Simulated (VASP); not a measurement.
# SrHgN in VASP: further runs

SrHgN is run at these levels: PBE; tasks: single point, relaxation of cell and atoms.

Everything below comes from runs of VASP 6.6.1. Logs are shortened: lines on timing, memory, paths and dates and some standing lists are left out, and cuts for length are marked.

**1. The cell of the first run**

It takes space group Pmmm (No. 47, orthorhombic). Conventional cell: a = 3.947 Å, b = 3.974 Å, c = 4.005 Å, α = 90.00°, β = 90.00°, γ = 90.00°. Within 2.9 Å of Sr (site symmetry mmm) lie 2 N at 2.00 Å and 4 Hg at 2.80 Å. Hg (site symmetry mmm) has 4 Sr at 2.80 Å and 8 N at 3.44 Å within 3.7 Å. Within 2.7 Å of N (site symmetry mmm) lie 2 Sr at 2.00 Å.

The cell was generated, and may not be a known phase.

**2. Single point, PBE**

INCAR

```
ALGO = Normal
EDIFF = 1E-7
ENCUT = 520
GGA = PE
ISIF = 2
ISMEAR = 0
LASPH = T
LCHARG = F
LREAL = F
LWAVE = F
NBANDS = 20
NELM = 100
PREC = Accurate
SIGMA = 0.1
```

KPOINTS

```
k-points
0
Gamma
  4 4 4
```

POSCAR

```
SrHgN
1.0
    3.9472413400      0.0000000000      0.0000000000
    0.0000000000      3.9743918600      0.0000000000
    0.0000000000      0.0000000000      4.0048270600
Sr Hg N
1 1 1
Direct
    0.5000000000      0.5000000000      0.0000000000
    0.0000000000      0.0000000000      0.0000000000
    0.5000000000      0.5000000000      0.5000000000
```

Potentials or basis: VASP PAW PBE potentials, release 64 (Sr_sv, Hg, N).

On the command line:

```
$ cat potpaw_PBE.64/Sr_sv/POTCAR potpaw_PBE.64/Hg/POTCAR potpaw_PBE.64/N/POTCAR > POTCAR
$ mpirun -np 1 vasp_std > vasp.out
```

OUTCAR:

```text
EDIFF = 1E-7
   ENCUT = 520
   GGA = PE
   ISIF = 2
   ISMEAR = 0
   LASPH = T
   LREAL = F
   NELM = 100
   PREC = Accurate

 ion  position               nearest neighbor table
   1  0.500  0.500  0.000-   3 2.00   3 2.00   2 2.80   2 2.80   2 2.80   2 2.80
   2  0.000  0.000  0.000-   1 2.80   1 2.80   1 2.80   1 2.80
   3  0.500  0.500  0.500-   1 2.00   1 2.00

  LATTYP: Found a simple orthorhombic cell.
 ALAT       =     3.9472413400
 B/A-ratio  =     1.0068783532
 C/A-ratio  =     1.0145888521

  Lattice vectors:

 A1 = (   3.9472413400,   0.0000000000,   0.0000000000)
 A2 = (   0.0000000000,   3.9743918600,   0.0000000000)
 A3 = (   0.0000000000,   0.0000000000,   4.0048270600)

Analysis of symmetry for initial positions (statically):
=====================================================================
 Subroutine PRICEL returns:
 Original cell was already a primitive cell.

 Routine SETGRP: Setting up the symmetry group for a
 simple orthorhombic supercell.

 Subroutine GETGRP returns: Found  8 space group operations
 (whereof  8 operations were pure point group operations)
 out of a pool of  8 trial point group operations.

The static configuration has the point symmetry D_2h.

Analysis of symmetry for dynamics (positions and initial velocities):
=====================================================================
 Subroutine PRICEL returns:
 Original cell was already a primitive cell.

 Routine SETGRP: Setting up the symmetry group for a
 simple orthorhombic supercell.

 Subroutine GETGRP returns: Found  8 space group operations
 (whereof  8 operations were pure point group operations)
 out of a pool of  8 trial point group operations.

The dynamic configuration has the point symmetry D_2h.

 Subroutine INISYM returns: Found  8 space group operations
 (whereof  8 operations are pure point group operations),
 and found     1 'primitive' translations

----------------------------------------------------------------------------------------

                                     Primitive cell

  volume of cell :      62.8273

  direct lattice vectors                    reciprocal lattice vectors
     3.947241340  0.000000000  0.000000000     0.253341489  0.000000000  0.000000000
     0.000000000  3.974391860  0.000000000     0.000000000  0.251610821  0.000000000
     0.000000000  0.000000000  4.004827060     0.000000000  0.000000000  0.249698672

  length of vectors
     3.947241340  3.974391860  4.004827060     0.253341489  0.251610821  0.249698672

  position of ions in fractional coordinates (direct lattice)
     0.500000000  0.500000000  0.000000000
     0.000000000  0.000000000  0.000000000
     0.500000000  0.500000000  0.500000000

  ion indices of the primitive-cell ions
   primitive index   ion index
                 1           1
                 2           2
                 3           3

----------------------------------------------------------------------------------------

 KPOINTS: k-points

Automatic generation of k-mesh.
 Grid dimensions read from file:
 generate k-points for:    4    4    4

 Generating k-lattice:

  Cartesian coordinates                     Fractional coordinates (reciprocal lattice)
     0.063335372  0.000000000  0.000000000     0.250000000  0.000000000  0.000000000
     0.000000000  0.062902705  0.000000000     0.000000000  0.250000000  0.000000000
     0.000000000  0.000000000  0.062424668     0.000000000  0.000000000  0.250000000

  Length of vectors
     0.063335372  0.062902705  0.062424668

  Shift w.r.t. Gamma in fractional coordinates (k-lattice)
     0.000000000  0.000000000  0.000000000

 Subroutine IBZKPT returns following result:
 ===========================================

 Found     27 irreducible k-points:

 Following reciprocal coordinates:
            Coordinates               Weight
  0.000000  0.000000  0.000000      1.000000
  0.250000  0.000000  0.000000      2.000000
  0.500000  0.000000  0.000000      1.000000
  0.000000  0.250000  0.000000      2.000000
  0.250000  0.250000  0.000000      4.000000
  0.500000  0.250000  0.000000      2.000000
[... 16 lines left out ...]
  0.250000  0.250000  0.500000      4.000000
  0.500000  0.250000  0.500000      2.000000
 [... further k-points ...]
   k-points           NKPTS =     27   k-points in BZ     NKDIM =     27   number of bands    NBANDS=     20
   number of dos      NEDOS =    301   number of ions     NIONS =      3
   total plane-waves  NPLWV =  27000
   dimension x,y,z NGX =    30 NGY =   30 NGZ =   30
   dimension x,y,z NGXF=    60 NGYF=   60 NGZF=   60
   ions per type =               1   1   1
   NGX,Y,Z   is equivalent  to a cutoff of  12.64, 12.55, 12.45 a.u.
   NGXF,Y,Z  is equivalent  to a cutoff of  25.27, 25.10, 24.91 a.u.
 SYSTEM =  unknown system
   PREC   = accura    normal or accurate (medium, high low for compatibility)
   ISTART =      0    job   : 0-new  1-cont  2-samecut
   ICHARG =      2    charge: 1-file 2-atom 10-const
   ISPIN  =      1    spin polarized calculation?
   LNONCOLLINEAR =      F non collinear calculations
   LSORBIT =      F    spin-orbit coupling
   LASPH  =      T    aspherical Exc in radial PAW
   ENCUT  =  520.0 eV  38.22 Ry    6.18 a.u.   7.34  7.39  7.45*2*pi/ulx,y,z
   NELM   =    100;   NELMIN=  2; NELMDL= -5     # of ELM steps
   EDIFF  = 0.1E-06   stopping-criterion for ELM
   LREAL  =      F    real-space projection
   EDIFFG = 0.1E-05   stopping-criterion for IOM
   NSW    =      0    number of steps for IOM
   IBRION =     -1    ionic relax: 0-MD 1-quasi-New 2-CG
   NFREE  =      0    steps in history (QN), initial steepest desc. (CG)
   ISIF   =      2    stress and relaxation
   ISYM   =      2    0-nonsym 1-usesym 2-fastsym
   POTIM  = 0.5000    time-step for ionic-motion
   TEBEG  =    0.0;   TEEND  =   0.0 temperature during run
   PSTRESS=    0.0 pullay stress
   NELECT =      27.0000    total number of electrons
   NUPDOWN=      -1.0000    fix difference up-down
   EMIN   =  10.00;   EMAX   =-10.00  energy-range for DOS
   EFERMI =   0.00;   METHOD = LEGACY
   ISMEAR =     0;   SIGMA  =   0.10  broadening in eV -4-tet -1-fermi 0-gaus
   EFERMI_NEDOS =   21; number of points for ismear=-14 and -15
   IALGO  =     38    algorithm
   IMIX   =      4    mixing-type and parameters
     AMIX     =   0.40;   BMIX     =  1.00
     AMIX_MAG =   1.60;   BMIX_MAG =  1.00
  volume/ion in A,a.u.               =      20.94       141.33
  Fermi-wavevector in a.u.,A,eV,Ry     =   1.235416  2.334599 20.765943  1.526254
  Thomas-Fermi vector in A             =   2.370067
   LORBIT       =      0    0 simple, 1 ext, 2 COOP (PROOUT), +10 PAW based schemes
   GGA     = PE    functional components
   LHFCALC =     F    Hartree Fock is set to
   AEXX    =    0.0000 exact exchange contribution
   IVDW    =     0    specifies the selected vdW correction
   LEPSILON=     F    determine dielectric tensor
   LRPA    =     F    only Hartree local field effects (RPA)
 non-spin polarized calculation
 Gauss-broadening in eV      SIGMA  =   0.10
  energy-cutoff  :      520.00
  volume of cell :       62.83
 maximum number of plane-waves:      1727
 NGX is ok and might be reduce to    30

 number of electron      27.0000001 magnetization

 Free energy of the ion-electron system (eV)
  ---------------------------------------------------
  ext. energy  EPLUGINS =         0.00000000
  ---------------------------------------------------
  free energy    TOTEN  =        -5.52412531 eV

  energy without entropy =       -5.49694885  energy(sigma->0) =       -5.51053708

 E-fermi :   2.2134     XC(G=0):  -9.8414

 val. band max:        2.2130759881   @ k =   0.0000   0.0000   0.2500
 cond. band min:       2.2335776643   @ k =   0.0000   0.2500   0.2500
 fundamental gap:      0.0205016762
 Fermi energy:         2.2134111148

 k-point     1 :       0.0000    0.0000    0.0000
  band No.  band energies     occupation
      1     -31.7784      2.00000
      2     -14.7149      2.00000
      3     -13.9835      2.00000
      4     -13.9734      2.00000
      5     -10.2885      2.00000
      6      -5.8349      2.00000
[... 12 lines left out ...]
     19       8.7421      0.00000
     20       8.7648      0.00000

 k-point     2 :       0.2500    0.0000    0.0000
  band No.  band energies     occupation
      1     -31.7648      2.00000
      2     -14.7080      2.00000
      3     -14.2401      2.00000
      4     -14.0560      2.00000
      5     -10.2429      2.00000
      6      -5.5823      2.00000
[... 12 lines left out ...]
     19       8.6085      0.00000
     20      10.7994      0.00000

 k-point     3 :       0.5000    0.0000    0.0000
  band No.  band energies     occupation
      1     -31.7511      2.00000
      2     -14.7010      2.00000
      3     -14.4844      2.00000
      4     -14.1259      2.00000
      5     -10.1973      2.00000
      6      -5.3148      2.00000
[... 12 lines left out ...]
     19       9.0911      0.00000
     20      12.5756      0.00000

 k-point     4 :       0.0000    0.2500    0.0000
  band No.  band energies     occupation
      1     -31.7655      2.00000
      2     -14.7088      2.00000
      3     -14.2418      2.00000
      4     -14.0456      2.00000
      5     -10.2448      2.00000
      6      -5.5921      2.00000
[... 12 lines left out ...]
     19       8.6398      0.00000
     20      10.8050      0.00000

 k-point     5 :       0.2500    0.2500    0.0000
  band No.  band energies     occupation
      1     -31.7564      2.00000
      2     -14.6967      2.00000
      3     -14.2980      2.00000
      4     -14.1271      2.00000
      5     -10.2054      2.00000
      6      -5.4669      2.00000
[... 12 lines left out ...]
     19      10.3577      0.00000
     20      11.4200      0.00000

 k-point     6 :       0.5000    0.2500    0.0000
  band No.  band energies     occupation
      1     -31.7474      2.00000
      2     -14.6846      2.00000
      3     -14.3737      2.00000
      4     -14.1879      2.00000
      5     -10.1661      2.00000
      6      -5.2837      2.00000
[... 12 lines left out ...]
     19       9.5598      0.00000
     20      11.5778      0.00000

 k-point     7 :       0.0000    0.5000    0.0000
  band No.  band energies     occupation
      1     -31.7525      2.00000
      2     -14.7028      2.00000
      3     -14.4789      2.00000
      4     -14.1150      2.00000
      5     -10.2011      2.00000
      6      -5.3349      2.00000
[... 12 lines left out ...]
     19       8.9464      0.00000
     20      12.6210      0.00000
[... 277 lines left out ...]
 k-point    20 :       0.2500    0.0000    0.5000
  band No.  band energies     occupation
      1     -31.7311      2.00000
      2     -16.0796      2.00000
      3     -14.1764      2.00000
      4     -14.0010      2.00000
      5      -6.1608      2.00000
      6      -5.5632      2.00000
[... 12 lines left out ...]
     19      10.3317      0.00000
     20      12.0215      0.00000

 k-point    21 :       0.5000    0.0000    0.5000
  band No.  band energies     occupation
      1     -31.7177      2.00000
      2     -16.0633      2.00000
      3     -14.4146      2.00000
      4     -14.0721      2.00000
      5      -6.1326      2.00000
      6      -5.3036      2.00000
[... 12 lines left out ...]
     19       9.4444      0.00000
     20      11.7701      0.00000

 k-point    22 :       0.0000    0.2500    0.5000
  band No.  band energies     occupation
      1     -31.7318      2.00000
      2     -16.0809      2.00000
      3     -14.1780      2.00000
      4     -13.9907      2.00000
      5      -6.1620      2.00000
      6      -5.5728      2.00000
[... 12 lines left out ...]
     19      10.3199      0.00000
     20      12.0476      0.00000

 k-point    23 :       0.2500    0.2500    0.5000
  band No.  band energies     occupation
      1     -31.7229      2.00000
      2     -16.0608      2.00000
      3     -14.2355      2.00000
      4     -14.0656      2.00000
      5      -6.1377      2.00000
      6      -5.4556      2.00000
[... 12 lines left out ...]
     19      10.6408      0.00000
     20      11.4279      0.00000

 k-point    24 :       0.5000    0.2500    0.5000
  band No.  band energies     occupation
      1     -31.7141      2.00000
      2     -16.0405      2.00000
      3     -14.3054      2.00000
      4     -14.1277      2.00000
      5      -6.1119      2.00000
      6      -5.2765      2.00000
[... 12 lines left out ...]
     19      10.1394      0.00000
     20      10.9680      0.00000

 [... further k-points ...]

------------------------ aborting loop because EDIFF is reached ----------------------------------------

  FORCE on cell =-STRESS in cart. coord.  units (eV):
  Direction    XX          YY          ZZ          XY          YZ          ZX
  --------------------------------------------------------------------------------------
  -------------------------------------------------------------------------------------
  Total       10.1611165     10.2402215      8.5723100      0.0000000      0.0000000      0.0000000
  in kB      259.1217573    261.1390385    218.6051155      0.0000000      0.0000000      0.0000000
  external PRESSURE =     246.2886371 kB  Pullay stress =       0.0000000 kB

 VOLUME and BASIS-vectors are now :
 -----------------------------------------------------------------------------
  energy-cutoff  :      520.00
  volume of cell :       62.83
      direct lattice vectors                 reciprocal lattice vectors
     3.947241340  0.000000000  0.000000000     0.253341489  0.000000000  0.000000000
     0.000000000  3.974391860  0.000000000     0.000000000  0.251610821  0.000000000
     0.000000000  0.000000000  4.004827060     0.000000000  0.000000000  0.249698672

 POSITION                                       TOTAL-FORCE (eV/Angst)
 -----------------------------------------------------------------------------------
      1.97362      1.98720      0.00000         0.000000      0.000000      0.000000
      0.00000      0.00000      0.00000         0.000000      0.000000      0.000000
      1.97362      1.98720      2.00241         0.000000      0.000000      0.000000
 -----------------------------------------------------------------------------------
    total drift:                                0.000000      0.000000      0.000000

  FREE ENERGIE OF THE ION-ELECTRON SYSTEM (eV)
  ---------------------------------------------------
  free  energy   TOTEN  =        -5.5241253123 eV

  energy  without entropy=       -5.4969488548  energy(sigma->0) =       -5.51053708
```

Wall time 46 s (1 thread of Oxide Virtual Turin-like, shared host); peak memory 0.16 GiB.

What came out:

| Property | Result |
| --- | --- |
| Free energy | -5.5241 eV |
| Pressure | 24.6 GPa |
| Band gap on the k mesh | zero (an odd number of electrons rules out a gap without spin polarisation) |

Caveat: the k points lie up to 0.40 Å⁻¹ apart, too coarse for converged energies and pressures of a metal; spin-orbit coupling is left out, which moves the levels of the heavy elements.

(Part 1 of 3 ends here.)

The gap in the log of VASP goes by the Fermi energy; the results here count the filled bands.